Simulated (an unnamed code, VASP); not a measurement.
## Two plane-wave programs on Rb2LaFeF6

```
CELL_PARAMETERS angstrom
0.00000 4.38859 4.38859
4.38859 0.00000 4.38859
4.38859 4.38859 0.00000
ATOMIC_POSITIONS crystal
Fe 0.00000 0.00000 0.00000
F 0.78430 0.21570 0.21570
F 0.21570 0.78430 0.21570
F 0.21570 0.78430 0.78430
F 0.78430 0.21570 0.78430
F 0.21570 0.21570 0.78430
F 0.78430 0.78430 0.21570
Rb 0.25000 0.25000 0.25000
Rb 0.75000 0.75000 0.75000
La 0.50000 0.50000 0.50000
```

Alike in both runs: task single point; functional PBE; k mesh 7 × 7 × 7; no spin polarisation.

|  | VASP | unnamed code |
| --- | --- | --- |
| version | VASP 6.6.1 | unnamed code |
| potentials or method | VASP PAW PBE potentials, release 64 (Fe, F, Rb_sv, La) | PAW plane waves |
| plane-wave cutoff (eV) | 600 | 420 |
| occupations | fermi-dirac, width 0.1 eV | fermi-dirac |
| valence electrons in the cell | 79 | 87 |

|  | VASP | unnamed code | unnamed code less VASP |
| --- | --- | --- | --- |
| pressure (GPa) | 4.5 | 4.4 | -0.04 |
| rms of the force components (eV/Å) | 0.970 | 0.906 | -0.0639 |

Atom by atom the forces differ by 0.064 eV/Å (rms over components). VASP's potentials hold 79 valence electrons a cell and the unnamed code's 87, so a difference there can come from the potentials and not from the codes.

Spin-orbit coupling is off throughout.
